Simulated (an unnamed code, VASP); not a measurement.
## Two plane-wave programs on Ir

File INCAR:

```
ALGO     = Normal         # electronic algorithm
EDIFF    = 1E-6           # SCF threshold, eV
ENCUT    = 520            # plane-wave cutoff, eV
GGA      = PS             # functional
ISIF     = 2              # what is computed and relaxed
ISMEAR   = -1             # smearing method
LASPH    = T              # aspherical terms in the spheres
LCHARG   = T              # write CHGCAR
LELF     = T              # ELF
LREAL    = F              # projectors in reciprocal space
LVHAR    = T            
LWAVE    = F              # write WAVECAR
NBANDS   = 30             # bands
NELM     = 100            # most SCF steps
PREC     = Accurate       # precision mode
SIGMA    = 0.1            # smearing width, eV
```

The input KPOINTS:

```
k-points
0
Gamma
  15 11 1
```

POSCAR

```
Ir
1.0
    2.7093778140      0.0000000000      0.0000000000
    0.0000000000      3.8316388502      0.0000000000
    0.0000000000      0.0000000000     21.4188000000
Ir
5
Direct
    0.0000000000      0.0000000000      0.3797732579
    0.5000000000      0.5000000000      0.4335514061
    0.0000000000      0.0000000000      0.4999999984
    0.5000000000      0.5000000000      0.5664485965
    0.0000000000      0.0000000000      0.6202267411
```

Input for the unnamed code:

```yaml
crystal:
  lattice:
    - [2.709377814, 0.0, 0.0]
    - [0.0, 3.8316388502, 0.0]
    - [0.0, 0.0, 21.4188]
  atoms:
    - { symbol: Ir, position: [0.0, 0.0, 0.3797732579] }
    - { symbol: Ir, position: [0.5, 0.5, 0.4335514061] }
    - { symbol: Ir, position: [0.0, 0.0, 0.4999999984] }
    - { symbol: Ir, position: [0.5, 0.5, 0.5664485965] }
    - { symbol: Ir, position: [0.0, 0.0, 0.6202267411] }
kpoints:
  mp_grid: { grid: [15, 11, 1] }
scf:
  occupations: { method: fermi_dirac, width: 0.1 }
hamiltonian:
  xc: pbesol
  pseudopotentials: { kind: paw }
output:
  forces: true
  stress: true
  eigenvalues: true
  core_levels:
    shells: { Ir: ["4f"] }
    counted_from: fermi_level
    add_spin: false
  write_density: true
  write_potential: true
  elf: true
  volumetric_format: npy
```

Alike in both runs: task single point; functional PBEsol; k mesh 15 × 11 × 1; occupations fermi-dirac, width 0.1 eV; no spin polarisation.

|  | VASP | unnamed code |
| --- | --- | --- |
| version | VASP 6.6.1 | unnamed code |
| potentials or method | VASP PAW PBE potentials, release 64 (Ir) | PAW with the unnamed code's default frozen-core files, scalar-relativistic |
| plane-wave cutoff (eV) | 520 | 420 |
| valence electrons in the cell | 45 | 85 |

The unnamed code gave:

```
rms of the force components (eV/Å) : 0.003
```

Problem. What did VASP give for the same quantities?

Solution. rms of the force components (eV/Å): 0.028.

VASP's potentials were made for PBE, not for PBEsol. Atom by atom the forces differ by 0.028 eV/Å (rms over components). The functional is the same, so the differences come from potentials, cutoffs and numerics. VASP's potentials hold 45 valence electrons a cell and the unnamed code's 85, so a difference there can come from the potentials and not from the codes. The unnamed code's warnings: xc potential rough in thin density.

Neither program's run includes spin-orbit coupling.

Run times:

|  | unnamed code | VASP |
| --- | --- | --- |
| wall time | 51 s | not given |
| run on | 2 threads | 1 core |
| processor | Intel Xeon 6975P-C (Granite Rapids) | AMD EPYC 9R45 (Zen 5) |
| launch command | `dft run input.yaml --threads 2 --pin off --max-ram 4096MiB --backend cpu --events-out ev --progress --plain --runs-dir out` | `mpirun -np 1 vasp_std > vasp.out` |

Each time is that of a single run on a host shared with other jobs, which can slow it. A time includes anything else that the run computed. The unnamed code was a development build.
